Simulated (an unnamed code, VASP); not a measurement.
MgO in VASP and in the unnamed code

```
Mg O
1.0
     3.25000    0.00000    0.00000
    -1.62500    2.81458    0.00000
     0.00000    0.00000   28.00000
Mg O
1 1
Direct
  0.33333 0.66667 0.50511
  0.66667 0.33333 0.49489
```

Alike in both runs: task single point; functional LDA; k mesh 9 × 9 × 1; occupations gaussian, width 0.02 eV; no spin polarisation.

```csv
,VASP,unnamed code
version,VASP 6.6.1,unnamed code
potentials or method,"VASP PAW LDA potentials, release 64 (Mg, O), cutoff 520 eV","scalar-relativistic, plane waves, PAW"
valence electrons in the cell,8,16
```

```tsv
	VASP	unnamed code	unnamed code less VASP
gap on the k mesh at the Fermi level (eV)	2.75	2.76	+0.015
least direct gap on the mesh (eV)	2.95	2.96	+0.014
rms of the force components (eV/Å)	0.858	0.844	-0.0139
```

LDA's correlation is that of Perdew and Zunger in VASP and of Perdew and Wang (1992) in the unnamed code. Atom by atom the forces differ by 0.014 eV/Å (rms over components). VASP's potentials hold 8 valence electrons a cell and the unnamed code's 16, so a difference there can come from the potentials and not from the codes.

Time and hardware:

|  | VASP | unnamed code |
| --- | --- | --- |
| wall time | not given | 0.66 s |
| run on | 1 core | 4 threads |
| processor | Intel Xeon Platinum 8559C (Emerald Rapids) | Intel Xeon 6975P-C (Granite Rapids) |
| launch command | `mpirun -np 1 vasp_std > vasp.out` | `dft run input.yaml --threads 4 --pin off --max-ram 12288MiB --backend cpu --events-out ev --progress --plain --runs-dir out` |

Each run was timed once on a host shared with other jobs, which can slow it. A time includes anything else that the run computed. The unnamed code was a development build.
